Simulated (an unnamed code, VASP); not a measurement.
Two plane-wave programs on LaS3

```xyz
8
Lattice="4.6572 -0.2667 -0.0813 0.9060 5.8541 0.2320 -0.0633 0.7177 7.5664" Properties=species:S:1:pos:R:3 pbc="T T T"
La    0.5073    1.7214    5.0234
La    3.8171    3.8052    1.4402
S     2.8013    1.6027    3.2043
S     4.0642    0.7151    0.3444
S     1.4350    5.5257    7.3457
S     4.8300    5.3557    3.5974
S     3.0111    2.7412    6.6051
S     1.5337    3.7534    3.3080
```

Change from the starting cell: the structure that the rattled cell fell into.

Alike in both runs: functional PBE; k mesh 4 × 4 × 4; occupations gaussian, width 0.1 eV; no spin polarisation.

The unnamed code relaxed the structure, and its values are those at the end. VASP's run is a single point on that final structure, the one shown.

|  | VASP | unnamed code |
| --- | --- | --- |
| version | VASP 6.6.1 | unnamed code |
| potentials or method | VASP PAW PBE potentials, release 64 (La, S), cutoff 500 eV | scalar-relativistic, plane waves, PAW |
| valence electrons in the cell | 58 | 58 |

|  | VASP | unnamed code | unnamed code less VASP |
| --- | --- | --- | --- |
| gap on the k mesh at the Fermi level (eV) | none | none | - |
| pressure (GPa) | -0.2 | 0.0 | +0.19 |
| rms of the force components (eV/Å) | 0.027 | 0.008 | -0.0190 |

A gap of «none» marks a metal or a gap that the smearing closes. The functional is the same, so the differences come from potentials, cutoffs and numerics.

Neither program's run includes spin-orbit coupling.

Cost of the runs:

|  | unnamed code | VASP |
| --- | --- | --- |
| wall time | 231 s | not given |
| run on | 1 thread | 1 core |
| processor | Intel Xeon 6975P-C (Granite Rapids) | Intel Xeon 6975P-C (Granite Rapids) |
| launch command | `dft run input.yaml --threads 1 --pin off --max-ram 2560MiB --backend cpu --events-out ev --progress --plain --runs-dir out` | `mpirun -np 1 vasp_std > vasp.out` |

Each time is that of a single run on a host shared with other jobs, which can slow it. The unnamed code's time covers its whole relaxation, of 16 steps. The unnamed code was a development build. These times show the scale of the cost.
